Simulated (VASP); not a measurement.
Au, 1 atom in the cell. The structure is cubic, space group Im-3m (No. 229). The conventional cell has a = 3.105 Å, b = 3.105 Å, c = 3.105 Å, α = 90.00°, β = 90.00°, γ = 90.00°. Au (site symmetry m-3m) has 14 Au at 2.69 to 3.11 Å within 3.5 Å. This isn't the form of Au at room conditions, which is fcc.

```yaml
Program: VASP 6.6.1
Task: single point
Functional: r2SCAN
Potentials_or_basis: VASP PAW PBE potentials, release 64 (Au)
Cutoff: 550 eV
k_mesh: 9 × 9 × 9
Occupations: fermi-dirac, width 0.1 eV
Spin: no spin polarisation
Dipole_correction: no
Further_INCAR_settings: ALGO = Normal; EDIFF = 1e-06; NBANDS = 12
```

Potentials or basis: VASP PAW PBE potentials, release 64 (Au).

Run with:

```bash
$ cat potpaw_PBE.64/Au/POTCAR > POTCAR
$ cp INCAR.step1 INCAR
$ mpirun -np 1 vasp_std > vasp.out
$ cp INCAR.step2 INCAR
$ mpirun -np 1 vasp_std > vasp.out
```

Hardware: 1 thread of Intel Xeon 8481C, with other jobs on the host.

Estimate the wall time of this run.

Run time: 33 s on 1 thread of Intel Xeon 8481C, on a shared host, peak memory 0.15 GiB. Counts: k points 35.
